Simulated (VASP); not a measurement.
BeI2:

```
Be I
1.0
     3.83307    0.00000    0.00000
    -1.91654    3.31954    0.00000
     0.00000    0.00000    6.65761
Be I
1 2
Cartesian
  0.0000 0.0000 0.0000
  0.0000 2.2130 1.5152
  1.9165 1.1065 5.1425
```

Program: VASP 6.6.1. Alike in all runs: task single point; potentials or basis VASP PAW PBE potentials, release 64 (Be, I); no spin polarisation; cell as given; k mesh 6 × 6 × 4; cutoff (eV) 520; smearing gaussian 0.01 eV.

Problem. Order these runs on this cell by their band gap on the k mesh, lowest first.
A. level HSE06; grid for exact exchange (PRECFOCK) Normal; share of exact exchange 0.25; screening parameter 0.2079 1/Å
B. level r2SCAN
C. level PBE

Solution. C (2.44 eV), B (2.84 eV), A (3.26 eV).

Caveats: spin-orbit coupling is left out, which moves the levels of the heavy elements.

A k mesh can miss the band edges.

Wall time of the runs with 3 atoms in the input: PBE single point, 12 s; r2SCAN single point, 73 s; HSE06 single point, 31 min. They ran on one MPI rank of AMD EPYC 9R45 (Zen 5). Each time covers all that its run computed. The hosts were shared with other jobs, which can slow a run.
